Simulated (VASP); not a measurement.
C: single point with PBE

The system is C.

```xyz
8
Lattice="2.4172 0.0000 0.0000 0.0000 4.1866 0.0000 0.0000 0.0000 8.6256" Properties=species:S:1:pos:R:3 pbc="T T T"
C     1.2086    1.7442    6.4700
C     1.2086    3.8375    2.1556
C     1.2086    2.4424    2.1556
C     1.2086    0.3491    6.4700
C     0.0000    3.8375    6.4700
C     0.0000    1.7442    2.1556
C     0.0000    0.3491    2.1556
C     0.0000    2.4424    6.4700
```

This cell differs from its parent crystal: biaxial strain in the a-b plane: -2.0 %.

| Property | Result |
| --- | --- |
| Program | VASP 6.6.1 |
| Task | single point |
| Functional | PBE |
| Potentials or basis | VASP PAW PBE potentials, release 64 (C) |
| Cutoff | 520 eV |
| k mesh | 14 × 8 × 4 |
| Occupations | gaussian, width 0.1 eV |
| Spin | no spin polarisation |

```json
{"Pressure": "14.5 GPa"}
```

Stress tensor (GPa, compression positive):
```
21.96  0.00  0.00
 0.00 21.62  0.00
 0.00  0.00 -0.04
```

Wall time 5.1 min on 1 thread of Oxide Virtual Turin-like Processor, with other jobs on the host, peak memory 0.27 GiB.

Caveat: the cell differs from its parent crystal (biaxial strain in the a-b plane: -2.0 %); the stress differs along the axes, from -0 to 22 GPa; this functional lacks dispersion, which binds layers or chains, so the pressure and a relaxed spacing across them are unreliable.
